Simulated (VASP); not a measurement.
# Ta (Fm-3m) in VASP: single point with PBEsol

Aim: the single point of Ta with PBEsol.

Program: VASP 6.6.1. These are calculated values, not measurements. Logs are shortened: lines on timing, memory, paths and dates and some standing lists are left out, and cuts for length are marked.

### 1 The cell of the first run

The structure is cubic, space group Fm-3m (No. 225). The conventional cell has a = 4.160 Å, b = 4.160 Å, c = 4.160 Å, α = 90.00°, β = 90.00°, γ = 90.00°. Within 3.9 Å of Ta (site symmetry m-3m) lie 12 Ta at 2.94 Å.

This isn't the form of Ta at room conditions, which is bcc.

### 2 Single point, PBEsol

Contents of INCAR:

```
SYSTEM = Ta
PREC = Accurate
ENCUT = 500
EDIFF = 1E-6
ISMEAR = 0
SIGMA = 0.1
LREAL = .FALSE.
LASPH = .TRUE.
NELM = 120
ALGO = Normal
ISIF = 2
LWAVE = .FALSE.
LCHARG = .FALSE.
GGA = PS
NBANDS = 12
GGA_COMPAT = .FALSE.
```

Contents of KPOINTS:

```
Automatic mesh
0
G
  8 8 8
  0 0 0
```

Contents of POSCAR:

```
Ta
1.0
    0.0000000000      2.0800838231      2.0800838231
    2.0800838231      0.0000000000      2.0800838231
    2.0800838231      2.0800838231      0.0000000000
Ta
1
Direct
    0.0000000000      0.0000000000      0.0000000000
```

Potentials or basis: VASP PAW PBE potentials, release 64 (Ta_pv).

Command:

```sh
$ cat potpaw_PBE.64/Ta_pv/POTCAR > POTCAR
$ mpirun -np 1 vasp_std > vasp.out
```

OUTCAR:

```text
SYSTEM = Ta
   PREC = Accurate
   ENCUT = 500
   EDIFF = 1E-6
   ISMEAR = 0
   LREAL = .FALSE.
   LASPH = .TRUE.
   NELM = 120
   ISIF = 2
   GGA = PS

 ion  position               nearest neighbor table
   1  0.000  0.000  0.000-

  LATTYP: Found a face centered cubic cell.
 ALAT       =     4.1601676462

  Lattice vectors:

 A1 = (   0.0000000000,   2.0800838231,   2.0800838231)
 A2 = (   2.0800838231,   0.0000000000,   2.0800838231)
 A3 = (   2.0800838231,   2.0800838231,   0.0000000000)

Analysis of symmetry for initial positions (statically):
=====================================================================
 Subroutine PRICEL returns:
 Original cell was already a primitive cell.

 Routine SETGRP: Setting up the symmetry group for a
 face centered cubic supercell.

 Subroutine GETGRP returns: Found 48 space group operations
 (whereof 48 operations were pure point group operations)
 out of a pool of 48 trial point group operations.

The static configuration has the point symmetry O_h .

Analysis of symmetry for dynamics (positions and initial velocities):
=====================================================================
 Subroutine PRICEL returns:
 Original cell was already a primitive cell.

 Routine SETGRP: Setting up the symmetry group for a
 face centered cubic supercell.

 Subroutine GETGRP returns: Found 48 space group operations
 (whereof 48 operations were pure point group operations)
 out of a pool of 48 trial point group operations.

The dynamic configuration has the point symmetry O_h .

 Subroutine INISYM returns: Found 48 space group operations
 (whereof 48 operations are pure point group operations),
 and found     1 'primitive' translations

----------------------------------------------------------------------------------------

                                     Primitive cell

  volume of cell :      18.0000

  direct lattice vectors                    reciprocal lattice vectors
     0.000000000  2.080083823  2.080083823    -0.240374928  0.240374928  0.240374928
     2.080083823  0.000000000  2.080083823     0.240374928 -0.240374928  0.240374928
     2.080083823  2.080083823  0.000000000     0.240374928  0.240374928 -0.240374928

  length of vectors
     2.941682754  2.941682754  2.941682754     0.416341589  0.416341589  0.416341589

  position of ions in fractional coordinates (direct lattice)
     0.000000000  0.000000000  0.000000000

  ion indices of the primitive-cell ions
   primitive index   ion index
                 1           1

----------------------------------------------------------------------------------------

 KPOINTS: Automatic mesh

Automatic generation of k-mesh.
 Grid dimensions read from file:
 generate k-points for:    8    8    8

 Generating k-lattice:

  Cartesian coordinates                     Fractional coordinates (reciprocal lattice)
    -0.030046866  0.030046866  0.030046866     0.125000000  0.000000000  0.000000000
     0.030046866 -0.030046866  0.030046866     0.000000000  0.125000000  0.000000000
     0.030046866  0.030046866 -0.030046866     0.000000000  0.000000000  0.125000000

  Length of vectors
     0.052042699  0.052042699  0.052042699

  Shift w.r.t. Gamma in fractional coordinates (k-lattice)
     0.000000000  0.000000000  0.000000000

 Subroutine IBZKPT returns following result:
 ===========================================

 Found     29 irreducible k-points:

 Following reciprocal coordinates:
            Coordinates               Weight
  0.000000  0.000000  0.000000      1.000000
  0.125000  0.000000  0.000000      8.000000
  0.250000  0.000000  0.000000      8.000000
  0.375000  0.000000  0.000000      8.000000
  0.500000  0.000000  0.000000      4.000000
  0.125000  0.125000  0.000000      6.000000
[... 16 lines left out ...]
  0.500000  0.250000  0.125000     48.000000
 -0.375000  0.250000  0.125000     24.000000
 [... further k-points ...]
   k-points           NKPTS =     29   k-points in BZ     NKDIM =     29   number of bands    NBANDS=     12
   number of dos      NEDOS =    301   number of ions     NIONS =      1
   total plane-waves  NPLWV =  13824
   dimension x,y,z NGX =    24 NGY =   24 NGZ =   24
   dimension x,y,z NGXF=    48 NGYF=   48 NGZF=   48
   ions per type =               1
   NGX,Y,Z   is equivalent  to a cutoff of  13.56, 13.56, 13.56 a.u.
   NGXF,Y,Z  is equivalent  to a cutoff of  27.13, 27.13, 27.13 a.u.
 SYSTEM =  Ta
   PREC   = accura    normal or accurate (medium, high low for compatibility)
   ISTART =      0    job   : 0-new  1-cont  2-samecut
   ICHARG =      2    charge: 1-file 2-atom 10-const
   ISPIN  =      1    spin polarized calculation?
   LNONCOLLINEAR =      F non collinear calculations
   LSORBIT =      F    spin-orbit coupling
   LASPH  =      T    aspherical Exc in radial PAW
   ENCUT  =  500.0 eV  36.75 Ry    6.06 a.u.   5.36  5.36  5.36*2*pi/ulx,y,z
   NELM   =    120;   NELMIN=  2; NELMDL= -5     # of ELM steps
   EDIFF  = 0.1E-05   stopping-criterion for ELM
   LREAL  =      F    real-space projection
   EDIFFG = 0.1E-04   stopping-criterion for IOM
   NSW    =      0    number of steps for IOM
   IBRION =     -1    ionic relax: 0-MD 1-quasi-New 2-CG
   NFREE  =      0    steps in history (QN), initial steepest desc. (CG)
   ISIF   =      2    stress and relaxation
   ISYM   =      2    0-nonsym 1-usesym 2-fastsym
   POTIM  = 0.5000    time-step for ionic-motion
   TEBEG  =    0.0;   TEEND  =   0.0 temperature during run
   PSTRESS=    0.0 pullay stress
   NELECT =      11.0000    total number of electrons
   NUPDOWN=      -1.0000    fix difference up-down
   EMIN   =  10.00;   EMAX   =-10.00  energy-range for DOS
   EFERMI =   0.00;   METHOD = LEGACY
   ISMEAR =     0;   SIGMA  =   0.10  broadening in eV -4-tet -1-fermi 0-gaus
   EFERMI_NEDOS =   21; number of points for ismear=-14 and -15
   IALGO  =     38    algorithm
   IMIX   =      4    mixing-type and parameters
     AMIX     =   0.40;   BMIX     =  1.00
     AMIX_MAG =   1.60;   BMIX_MAG =  1.00
  volume/ion in A,a.u.               =      18.00       121.47
  Fermi-wavevector in a.u.,A,eV,Ry     =   1.389254  2.625309 26.259595  1.930026
  Thomas-Fermi vector in A             =   2.513302
   LORBIT       =      0    0 simple, 1 ext, 2 COOP (PROOUT), +10 PAW based schemes
   GGA     = PS    functional components
   LHFCALC =     F    Hartree Fock is set to
   AEXX    =    0.0000 exact exchange contribution
   IVDW    =     0    specifies the selected vdW correction
   LEPSILON=     F    determine dielectric tensor
   LRPA    =     F    only Hartree local field effects (RPA)
 non-spin polarized calculation
 Gauss-broadening in eV      SIGMA  =   0.10
  energy-cutoff  :      500.00
  volume of cell :       18.00
 maximum number of plane-waves:       469
 NGX is ok and might be reduce to    24

 number of electron      11.0000001 magnetization

 Free energy of the ion-electron system (eV)
  ---------------------------------------------------
  ext. energy  EPLUGINS =         0.00000000
  ---------------------------------------------------
  free energy    TOTEN  =       -12.26629648 eV

  energy without entropy =      -12.25512325  energy(sigma->0) =      -12.26070986

 E-fermi :   5.6712     XC(G=0): -12.7363

 val. band max:        5.6266239014   @ k =   0.3750   0.2500   0.1250
 cond. band min:       5.6939795629   @ k =   0.3750   0.1250   0.0000
 fundamental gap:      0.0673556614
 Fermi energy:         5.6711594248

 k-point     1 :       0.0000    0.0000    0.0000
  band No.  band energies     occupation
      1     -27.7250      2.00000
      2     -27.7250      2.00000
      3     -27.7250      2.00000
      4      -2.6059      2.00000
      5       6.1269      0.00000
      6       6.1269      0.00000
      7       6.1269      0.00000
      8       9.2876      0.00000
      9       9.2876      0.00000
     10      18.3585      0.00000
     11      19.9277      0.00000
     12      23.3634      0.00000

 k-point     2 :       0.1250    0.0000    0.0000
  band No.  band energies     occupation
      1     -27.9098      2.00000
      2     -27.7482      2.00000
      3     -27.7482      2.00000
      4      -1.9651      2.00000
      5       5.6258      1.47885
      6       6.4025      0.00000
      7       6.4025      0.00000
      8       9.0423      0.00000
      9       9.0423      0.00000
     10      19.5758      0.00000
     11      19.9253      0.00000
     12      21.2706      0.00000

 k-point     3 :       0.2500    0.0000    0.0000
  band No.  band energies     occupation
      1     -28.3366      2.00000
      2     -27.8036      2.00000
      3     -27.8036      2.00000
      4      -0.4367      2.00000
      5       4.9710      2.00000
      6       6.5460      0.00000
      7       6.5460      0.00000
      8       9.3365      0.00000
      9       9.3365      0.00000
     10      18.4409      0.00000
     11      19.9297      0.00000
     12      22.4440      0.00000

 k-point     4 :       0.3750    0.0000    0.0000
  band No.  band energies     occupation
      1     -28.7395      2.00000
      2     -27.8583      2.00000
      3     -27.8583      2.00000
      4       0.7018      2.00000
      5       5.5770      1.81717
      6       6.1033      0.00000
      7       6.1033      0.00000
      8      10.8278      0.00000
      9      10.8278      0.00000
     10      16.8939      0.00000
     11      19.8299      0.00000
     12      20.0923      0.00000

 k-point     5 :       0.5000    0.0000    0.0000
  band No.  band energies     occupation
      1     -28.9001      2.00000
      2     -27.8807      2.00000
      3     -27.8807      2.00000
      4       0.9073      2.00000
      5       5.8731      0.00429
      6       5.8731      0.00429
      7       6.5613      0.00000
      8      11.7849      0.00000
      9      11.7849      0.00000
     10      16.2990      0.00000
     11      17.9072      0.00000
     12      19.9405      0.00000
[... 228 lines left out ...]
      1     -28.8243      2.00000
      2     -28.1476      2.00000
      3     -28.1476      2.00000
      4       1.0601      2.00000
      5       2.1527      2.00000
      6       8.8747      0.00000
      7      11.7630      0.00000
      8      12.5337      0.00000
      9      12.5337      0.00000
     10      17.1605      0.00000
     11      17.1605      0.00000
     12      18.5304      0.00000

 k-point    22 :       0.3750    0.2500    0.1250
  band No.  band energies     occupation
      1     -28.4356      2.00000
      2     -28.0236      2.00000
      3     -27.8768      2.00000
      4       0.8825      2.00000
      5       4.0176      2.00000
      6       5.6266      1.47119
      7       8.0983      0.00000
      8       8.2821      0.00000
      9      11.3457      0.00000
     10      19.8709      0.00000
     11      20.2175      0.00000
     12      23.3824      0.00000

 k-point    23 :       0.5000    0.2500    0.1250
  band No.  band energies     occupation
      1     -28.6500      2.00000
      2     -28.1540      2.00000
      3     -27.9439      2.00000
      4       2.1692      2.00000
      5       4.1475      2.00000
      6       4.8445      2.00000
      7       7.6288      0.00000
      8      10.1563      0.00000
      9      13.0366      0.00000
     10      17.4076      0.00000
     11      19.9396      0.00000
     12      21.6662      0.00000

 k-point    24 :      -0.3750    0.2500    0.1250
  band No.  band energies     occupation
      1     -28.7409      2.00000
      2     -28.1949      2.00000
      3     -27.9802      2.00000
      4       2.4738      2.00000
      5       3.9424      2.00000
      6       5.5170      1.97079
      7       7.3140      0.00000
      8      11.1986      0.00000
      9      14.0439      0.00000
     10      15.1610      0.00000
     11      19.9356      0.00000
     12      21.2123      0.00000

 [... further k-points ...]
[... 5 lines left out ...]
  --------------------------------------------------------------------------------------
  -------------------------------------------------------------------------------------
  Total        0.4351447      0.4351447      0.4351447      0.0000000      0.0000000     -0.0000000
  in kB       38.7321650     38.7321650     38.7321650      0.0000000      0.0000000     -0.0000000
  external PRESSURE =      38.7321650 kB  Pullay stress =       0.0000000 kB

 VOLUME and BASIS-vectors are now :
 -----------------------------------------------------------------------------
  energy-cutoff  :      500.00
  volume of cell :       18.00
      direct lattice vectors                 reciprocal lattice vectors
     0.000000000  2.080083823  2.080083823    -0.240374928  0.240374928  0.240374928
     2.080083823  0.000000000  2.080083823     0.240374928 -0.240374928  0.240374928
     2.080083823  2.080083823  0.000000000     0.240374928  0.240374928 -0.240374928

 POSITION                                       TOTAL-FORCE (eV/Angst)
 -----------------------------------------------------------------------------------
      0.00000      0.00000      0.00000         0.000000      0.000000      0.000000
 -----------------------------------------------------------------------------------
    total drift:                               -0.000000      0.000000      0.000000

  FREE ENERGIE OF THE ION-ELECTRON SYSTEM (eV)
  ---------------------------------------------------
  free  energy   TOTEN  =       -12.2662964754 eV

  energy  without entropy=      -12.2551232479  energy(sigma->0) =      -12.26070986
```

Run time: 4.4 s. Hardware: 1 thread of Intel Xeon (Emerald Rapids), shared host; peak memory 0.14 GiB.

Results:

| Property | Result |
| --- | --- |
| Free energy | -12.2663 eV |
| Pressure | 3.9 GPa |
| Band gap on the k mesh | zero (an odd number of electrons rules out a gap without spin polarisation) |

Levels at points of the mesh, in eV from the Fermi level:
```csv
k point,band 2,band 3,band 4,band 5,band 6,band 7,band 8,band 9
"(0.00, 0.00, 0.00)",-33.40,-33.40,-8.28,0.46,0.46,0.46,3.62,3.62
"(0.50, 0.00, 0.00)",-33.55,-33.55,-4.76,0.20,0.20,0.89,6.11,6.11
"(0.50, 0.50, 0.00)",-33.82,-33.82,-4.61,-3.52,3.20,6.09,6.86,6.86
```

Caveat: the cell stands under pressure; the PAW data sets were made with another functional, which shifts forces and pressure a little; spin-orbit coupling is left out, which moves the levels of the heavy elements.

The gap in the log of VASP goes by the Fermi energy; the results here count the filled bands.